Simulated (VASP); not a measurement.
# Hf (Fm-3m) in VASP: a series of runs

Runs on Hf. Level: PBEsol. Tasks: single point, relaxation of cell and atoms.

Program: VASP 6.6.1. These are calculated values, not measurements. Logs are shortened: lines on timing, memory, paths and dates and some standing lists are left out, and cuts for length are marked.

### 1 The cell of the first run

Symmetry: Fm-3m, No. 225, cubic system. Conventional cell: a = 4.418 Å, b = 4.418 Å, c = 4.418 Å, α = 90.00°, β = 90.00°, γ = 90.00°. Within 4.1 Å of Hf (site symmetry m-3m) lie 12 Hf at 3.12 Å.

This isn't the form of Hf at room conditions, which is hcp.

### 2 Single point, PBEsol

The input, INCAR:

```
ALGO = Normal
EDIFF = 1E-6
ENCUT = 500
GGA = PS
GGA_COMPAT = False
ISIF = 2
ISMEAR = 0
LASPH = True
LCHARG = False
LREAL = False
LWAVE = False
NBANDS = 11
NELM = 120
PREC = Accurate
SIGMA = 0.1
```

The input, KPOINTS:

```
k-points
0
Gamma
  16 16 16
```

The input, POSCAR:

```
Hf
1.0
    0.0000000000      2.2088119284      2.2088119284
    2.2088119284      0.0000000000      2.2088119284
    2.2088119284      2.2088119284      0.0000000000
Hf
1
Direct
    0.0000000000      0.0000000000      0.0000000000
```

Potentials or basis: VASP PAW PBE potentials, release 64 (Hf_pv).

The run is started by

```bash
> cat potpaw_PBE.64/Hf_pv/POTCAR > POTCAR
> mpirun -np 1 vasp_std > vasp.out
```

OUTCAR:

```text
EDIFF = 1E-6
   ENCUT = 500
   GGA = PS
   ISIF = 2
   ISMEAR = 0
   LASPH = True
   LREAL = False
   NELM = 120
   PREC = Accurate

 ion  position               nearest neighbor table
   1  0.000  0.000  0.000-

  LATTYP: Found a face centered cubic cell.
 ALAT       =     4.4176238568

  Lattice vectors:

 A1 = (   0.0000000000,   2.2088119284,   2.2088119284)
 A2 = (   2.2088119284,   0.0000000000,   2.2088119284)
 A3 = (   2.2088119284,   2.2088119284,   0.0000000000)

Analysis of symmetry for initial positions (statically):
=====================================================================
 Subroutine PRICEL returns:
 Original cell was already a primitive cell.

 Routine SETGRP: Setting up the symmetry group for a
 face centered cubic supercell.

 Subroutine GETGRP returns: Found 48 space group operations
 (whereof 48 operations were pure point group operations)
 out of a pool of 48 trial point group operations.

The static configuration has the point symmetry O_h .

Analysis of symmetry for dynamics (positions and initial velocities):
=====================================================================
 Subroutine PRICEL returns:
 Original cell was already a primitive cell.

 Routine SETGRP: Setting up the symmetry group for a
 face centered cubic supercell.

 Subroutine GETGRP returns: Found 48 space group operations
 (whereof 48 operations were pure point group operations)
 out of a pool of 48 trial point group operations.

The dynamic configuration has the point symmetry O_h .

 Subroutine INISYM returns: Found 48 space group operations
 (whereof 48 operations are pure point group operations),
 and found     1 'primitive' translations

----------------------------------------------------------------------------------------

                                     Primitive cell

  volume of cell :      21.5529

  direct lattice vectors                    reciprocal lattice vectors
     0.000000000  2.208811928  2.208811928    -0.226366036  0.226366036  0.226366036
     2.208811928  0.000000000  2.208811928     0.226366036 -0.226366036  0.226366036
     2.208811928  2.208811928  0.000000000     0.226366036  0.226366036 -0.226366036

  length of vectors
     3.123731786  3.123731786  3.123731786     0.392077475  0.392077475  0.392077475

  position of ions in fractional coordinates (direct lattice)
     0.000000000  0.000000000  0.000000000

  ion indices of the primitive-cell ions
   primitive index   ion index
                 1           1

----------------------------------------------------------------------------------------

 KPOINTS: k-points

Automatic generation of k-mesh.
 Grid dimensions read from file:
 generate k-points for:   16   16   16

 Generating k-lattice:

  Cartesian coordinates                     Fractional coordinates (reciprocal lattice)
    -0.014147877  0.014147877  0.014147877     0.062500000  0.000000000  0.000000000
     0.014147877 -0.014147877  0.014147877     0.000000000  0.062500000  0.000000000
     0.014147877  0.014147877 -0.014147877     0.000000000  0.000000000  0.062500000

  Length of vectors
     0.024504842  0.024504842  0.024504842

  Shift w.r.t. Gamma in fractional coordinates (k-lattice)
     0.000000000  0.000000000  0.000000000

 Subroutine IBZKPT returns following result:
 ===========================================

 Found    145 irreducible k-points:

 Following reciprocal coordinates:
            Coordinates               Weight
  0.000000  0.000000  0.000000      1.000000
  0.062500  0.000000  0.000000      8.000000
  0.125000  0.000000  0.000000      8.000000
  0.187500  0.000000  0.000000      8.000000
  0.250000  0.000000  0.000000      8.000000
  0.312500  0.000000  0.000000      8.000000
[... 16 lines left out ...]
 -0.125000  0.062500  0.000000     24.000000
 -0.062500  0.062500  0.000000     12.000000
 [... further k-points ...]
   k-points           NKPTS =    145   k-points in BZ     NKDIM =    145   number of bands    NBANDS=     11
   number of dos      NEDOS =    301   number of ions     NIONS =      1
   total plane-waves  NPLWV =  13824
   dimension x,y,z NGX =    24 NGY =   24 NGZ =   24
   dimension x,y,z NGXF=    48 NGYF=   48 NGZF=   48
   ions per type =               1
   NGX,Y,Z   is equivalent  to a cutoff of  12.77, 12.77, 12.77 a.u.
   NGXF,Y,Z  is equivalent  to a cutoff of  25.55, 25.55, 25.55 a.u.
 SYSTEM =  unknown system
   PREC   = accura    normal or accurate (medium, high low for compatibility)
   ISTART =      0    job   : 0-new  1-cont  2-samecut
   ICHARG =      2    charge: 1-file 2-atom 10-const
   ISPIN  =      1    spin polarized calculation?
   LNONCOLLINEAR =      F non collinear calculations
   LSORBIT =      F    spin-orbit coupling
   LASPH  =      T    aspherical Exc in radial PAW
   ENCUT  =  500.0 eV  36.75 Ry    6.06 a.u.   5.70  5.70  5.70*2*pi/ulx,y,z
   NELM   =    120;   NELMIN=  2; NELMDL= -5     # of ELM steps
   EDIFF  = 0.1E-05   stopping-criterion for ELM
   LREAL  =      F    real-space projection
   EDIFFG = 0.1E-04   stopping-criterion for IOM
   NSW    =      0    number of steps for IOM
   IBRION =     -1    ionic relax: 0-MD 1-quasi-New 2-CG
   NFREE  =      0    steps in history (QN), initial steepest desc. (CG)
   ISIF   =      2    stress and relaxation
   ISYM   =      2    0-nonsym 1-usesym 2-fastsym
   POTIM  = 0.5000    time-step for ionic-motion
   TEBEG  =    0.0;   TEEND  =   0.0 temperature during run
   PSTRESS=    0.0 pullay stress
   NELECT =      10.0000    total number of electrons
   NUPDOWN=      -1.0000    fix difference up-down
   EMIN   =  10.00;   EMAX   =-10.00  energy-range for DOS
   EFERMI =   0.00;   METHOD = LEGACY
   ISMEAR =     0;   SIGMA  =   0.10  broadening in eV -4-tet -1-fermi 0-gaus
   EFERMI_NEDOS =   21; number of points for ismear=-14 and -15
   IALGO  =     38    algorithm
   IMIX   =      4    mixing-type and parameters
     AMIX     =   0.40;   BMIX     =  1.00
     AMIX_MAG =   1.60;   BMIX_MAG =  1.00
  volume/ion in A,a.u.               =      21.55       145.45
  Fermi-wavevector in a.u.,A,eV,Ry     =   1.267378  2.394997 21.854310  1.606246
  Thomas-Fermi vector in A             =   2.400529
   LORBIT       =      0    0 simple, 1 ext, 2 COOP (PROOUT), +10 PAW based schemes
   GGA     = PS    functional components
   LHFCALC =     F    Hartree Fock is set to
   AEXX    =    0.0000 exact exchange contribution
   IVDW    =     0    specifies the selected vdW correction
   LEPSILON=     F    determine dielectric tensor
   LRPA    =     F    only Hartree local field effects (RPA)
 non-spin polarized calculation
 Gauss-broadening in eV      SIGMA  =   0.10
  energy-cutoff  :      500.00
  volume of cell :       21.55
 maximum number of plane-waves:       568
   NGX = 11   NGY = 11   NGZ = 11

 number of electron      10.0000001 magnetization

 Free energy of the ion-electron system (eV)
  ---------------------------------------------------
  ext. energy  EPLUGINS =         0.00000000
  ---------------------------------------------------
  free energy    TOTEN  =       -10.43607957 eV

  energy without entropy =      -10.42723483  energy(sigma->0) =      -10.43165720

 E-fermi :   4.8420     XC(G=0): -11.5645

 val. band max:        4.8318679801   @ k =   0.3125   0.0000   0.0000
 cond. band min:       4.8491911396   @ k =  -0.3125   0.3125   0.0625
 fundamental gap:      0.0173231595
 Fermi energy:         4.8419699364

 k-point     1 :       0.0000    0.0000    0.0000
  band No.  band energies     occupation
      1     -24.9840      2.00000
      2     -24.9840      2.00000
      3     -24.9840      2.00000
      4      -2.5024      2.00000
      5       6.2463      0.00000
      6       6.2463      0.00000
      7       6.2463      0.00000
      8       9.1666      0.00000
      9       9.1666      0.00000
     10      16.3349      0.00000
     11      18.0191      0.00000

 k-point     2 :       0.0625    0.0000    0.0000
  band No.  band energies     occupation
      1     -25.0220      2.00000
      2     -24.9888      2.00000
      3     -24.9888      2.00000
      4      -2.3589      2.00000
      5       6.0993      0.00000
      6       6.3156      0.00000
      7       6.3156      0.00000
      8       9.0882      0.00000
      9       9.0882      0.00000
     10      16.6567      0.00000
     11      18.0184      0.00000

 k-point     3 :       0.1250    0.0000    0.0000
  band No.  band energies     occupation
      1     -25.1288      2.00000
      2     -25.0022      2.00000
      3     -25.0022      2.00000
      4      -1.9447      2.00000
      5       5.7305      0.00000
      6       6.4880      0.00000
      7       6.4880      0.00000
      8       8.9243      0.00000
      9       8.9243      0.00000
     10      17.4469      0.00000
     11      18.0150      0.00000

 k-point     4 :       0.1875    0.0000    0.0000
  band No.  band energies     occupation
      1     -25.2851      2.00000
      2     -25.0223      2.00000
      3     -25.0223      2.00000
      4      -1.3110      2.00000
      5       5.2948      0.00000
      6       6.6396      0.00000
      7       6.6396      0.00000
      8       8.8742      0.00000
      9       8.8742      0.00000
     10      17.3166      0.00000
     11      18.0236      0.00000

 k-point     5 :       0.2500    0.0000    0.0000
  band No.  band energies     occupation
      1     -25.4646      2.00000
      2     -25.0458      2.00000
      3     -25.0458      2.00000
      4      -0.5516      2.00000
      5       4.9490      0.13006
      6       6.6131      0.00000
      7       6.6131      0.00000
      8       9.1561      0.00000
      9       9.1561      0.00000
     10      16.4105      0.00000
     11      18.0207      0.00000

 k-point     6 :       0.3125    0.0000    0.0000
  band No.  band energies     occupation
      1     -25.6390      2.00000
      2     -25.0692      2.00000
      3     -25.0692      2.00000
      4       0.1853      2.00000
      5       4.8319      1.11360
      6       6.4270      0.00000
      7       6.4270      0.00000
      8       9.7642      0.00000
      9       9.7642      0.00000
     10      15.6406      0.00000
     11      18.0134      0.00000

 k-point     7 :       0.3750    0.0000    0.0000
  band No.  band energies     occupation
      1     -25.7833      2.00000
      2     -25.0889      2.00000
      3     -25.0889      2.00000
      4       0.7292      2.00000
      5       5.0208      0.01142
      6       6.2138      0.00000
      7       6.2138      0.00000
      8      10.5084      0.00000
      9      10.5084      0.00000
     10      15.0870      0.00000
     11      17.7550      0.00000

 k-point     8 :       0.4375    0.0000    0.0000
  band No.  band energies     occupation
      1     -25.8779      2.00000
      2     -25.1020      2.00000
      3     -25.1020      2.00000
      4       1.0097      2.00000
      5       5.3856      0.00000
      6       6.0606      0.00000
      7       6.0606      0.00000
      8      11.1479      0.00000
      9      11.1479      0.00000
     10      14.7708      0.00000
     11      16.4734      0.00000
[... 141 lines left out ...]
 k-point    19 :      -0.3750    0.0625    0.0000
  band No.  band energies     occupation
      1     -25.8120      2.00000
      2     -25.1290      2.00000
      3     -25.0905      2.00000
      4       0.9815      2.00000
      5       5.0224      0.01071
      6       6.0168      0.00000
      7       6.2425      0.00000
      8      10.3543      0.00000
      9      11.2646      0.00000
     10      15.0805      0.00000
     11      17.3576      0.00000

 k-point    20 :      -0.3125    0.0625    0.0000
  band No.  band energies     occupation
      1     -25.6865      2.00000
      2     -25.1142      2.00000
      3     -25.0683      2.00000
      4       0.5188      2.00000
      5       4.7826      1.59883
      6       6.2025      0.00000
      7       6.4454      0.00000
      8       9.5256      0.00000
      9      10.6061      0.00000
     10      15.6763      0.00000
     11      18.0077      0.00000

 k-point    21 :      -0.2500    0.0625    0.0000
  band No.  band energies     occupation
      1     -25.5253      2.00000
      2     -25.0918      2.00000
      3     -25.0436      2.00000
      4      -0.1776      2.00000
      5       4.8063      1.38643
      6       6.4371      0.00000
      7       6.6780      0.00000
      8       8.8056      0.00000
      9       9.9137      0.00000
     10      16.4118      0.00000
     11      18.0206      0.00000

 k-point    22 :      -0.1875    0.0625    0.0000
  band No.  band energies     occupation
      1     -25.3513      2.00000
      2     -25.0649      2.00000
      3     -25.0201      2.00000
      4      -0.9496      2.00000
      5       5.0788      0.00081
      6       6.5950      0.00000
      7       6.7822      0.00000
      8       8.4195      0.00000
      9       9.4057      0.00000
     10      17.2862      0.00000
     11      18.0260      0.00000

 k-point    23 :      -0.1250    0.0625    0.0000
  band No.  band energies     occupation
      1     -25.1917      2.00000
      2     -25.0370      2.00000
      3     -25.0013      2.00000
      4      -1.6346      2.00000
      5       5.4789      0.00000
      6       6.5787      0.00000
      7       6.6332      0.00000
      8       8.4964      0.00000
      9       9.1875      0.00000
     10      17.9255      0.00000
     11      18.0259      0.00000

 k-point    24 :      -0.0625    0.0625    0.0000
  band No.  band energies     occupation
      1     -25.0751      2.00000
      2     -25.0103      2.00000
      3     -24.9903      2.00000
      4      -2.1248      2.00000
      5       5.8677      0.00000
      6       6.4207      0.00000
      7       6.4380      0.00000
      8       8.8021      0.00000
      9       9.1528      0.00000
     10      17.1584      0.00000
     11      18.0170      0.00000

 [... further k-points ...]
[... 5 lines left out ...]
  --------------------------------------------------------------------------------------
  -------------------------------------------------------------------------------------
  Total       -0.0558333     -0.0558333     -0.0558333     -0.0000000     -0.0000000      0.0000000
  in kB       -4.1504703     -4.1504703     -4.1504703     -0.0000000     -0.0000000      0.0000000
  external PRESSURE =      -4.1504703 kB  Pullay stress =       0.0000000 kB

 VOLUME and BASIS-vectors are now :
 -----------------------------------------------------------------------------
  energy-cutoff  :      500.00
  volume of cell :       21.55
      direct lattice vectors                 reciprocal lattice vectors
     0.000000000  2.208811928  2.208811928    -0.226366036  0.226366036  0.226366036
     2.208811928  0.000000000  2.208811928     0.226366036 -0.226366036  0.226366036
     2.208811928  2.208811928  0.000000000     0.226366036  0.226366036 -0.226366036

 POSITION                                       TOTAL-FORCE (eV/Angst)
 -----------------------------------------------------------------------------------
      0.00000      0.00000      0.00000         0.000000      0.000000      0.000000
 -----------------------------------------------------------------------------------
    total drift:                               -0.000000      0.000000      0.000000

  FREE ENERGIE OF THE ION-ELECTRON SYSTEM (eV)
  ---------------------------------------------------
  free  energy   TOTEN  =       -10.4360795711 eV

  energy  without entropy=      -10.4272348251  energy(sigma->0) =      -10.43165720
```

It took 22 s on 1 thread of Intel Xeon (Emerald Rapids), shared host; peak memory 0.16 GiB.

What came out:

- Free energy: -10.4361 eV
- Pressure: -0.4 GPa
- Band gap on the k mesh: zero (bands 5 and 6 overlap by 1.80 eV)

Levels at points of the mesh, in eV from the Fermi level:
| k point | band 3 | band 4 | band 5 | band 6 | band 7 | band 8 |
| --- | --- | --- | --- | --- | --- | --- |
| (0.00, 0.00, 0.00) | -29.83 | -7.34 | 1.40 | 1.40 | 1.40 | 4.32 |
| (0.50, 0.00, 0.00) | -29.95 | -3.75 | 0.73 | 1.16 | 1.16 | 6.57 |
| (0.50, 0.50, 0.00) | -30.16 | -3.42 | -2.27 | 2.75 | 6.57 | 7.24 |

Caveat: the PAW data sets were made with another functional, which shifts forces and pressure a little; spin-orbit coupling is left out, which moves the levels of the heavy elements.

(Continued in part 2 of 2.)
